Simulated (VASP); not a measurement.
Set up this calculation in VASP 6.6.1, as the native input.

```yaml
Task: single point
Functional: PBE
Potentials_or_basis: VASP PAW PBE potentials, release 64 (La, Sn_d, O)
Cutoff: 600 eV
k_mesh: 3 × 3 × 1
Occupations: gaussian, width 0.15 eV
Spin: no spin polarisation
Dipole_correction: no
Further_INCAR_settings: ALGO = Normal; EDIFF = 1e-06; NBANDS = 52
```

The structure of La2SnO lies in POSCAR:

```
La2SnO
1.0
    4.4657918146      0.0000000000      0.0000000000
    0.0000000000      4.4657918146      0.0000000000
    0.0000000000      0.0000000000     10.6989848376
La Sn O
4 2 2
Direct
    0.0000000000      0.5000000000      0.0949794317
    0.5000000000      0.0000000000      0.9050205683
    0.5000000000      0.5000000000      0.5000000000
    0.0000000000      0.0000000000      0.5000000000
    0.0000000000      0.5000000000      0.7228616693
    0.5000000000      0.0000000000      0.2771383307
    0.5000000000      0.5000000000      0.0000000000
    0.0000000000      0.0000000000      0.0000000000
```

The input as run:

INCAR

```
PREC = Accurate ; ENCUT = 600
EDIFF = 1E-6 ; ISMEAR = 0
SIGMA = 0.15 ; LREAL = False
LASPH = True ; NELM = 200
ALGO = Normal ; ISIF = 2
LWAVE = False ; LCHARG = False
GGA = PE ; NBANDS = 52
GGA_COMPAT = False ; LMAXMIX = 6
```

KPOINTS

```
Automatic mesh
0
Gamma
  3 3 1
```

Potentials or basis: VASP PAW PBE potentials, release 64 (La, Sn_d, O).

Command:

```sh
$ cat potpaw_PBE.64/La/POTCAR potpaw_PBE.64/Sn_d/POTCAR potpaw_PBE.64/O/POTCAR > POTCAR
$ mpirun -np 1 vasp_std > vasp.out
```

It gave:

```yaml
Pressure: 0.0 GPa
Largest_force: 0.030 eV/Å
Band_gap_on_the_k_mesh: zero (bands 42 and 43 overlap by 0.43 eV)
```

Caveat: the k points lie up to 0.59 Å⁻¹ apart; spin-orbit coupling is left out, which moves the levels of the heavy elements.

It took 98 s on 1 thread of Intel Xeon 8481C (shared host), peak memory 0.36 GiB.
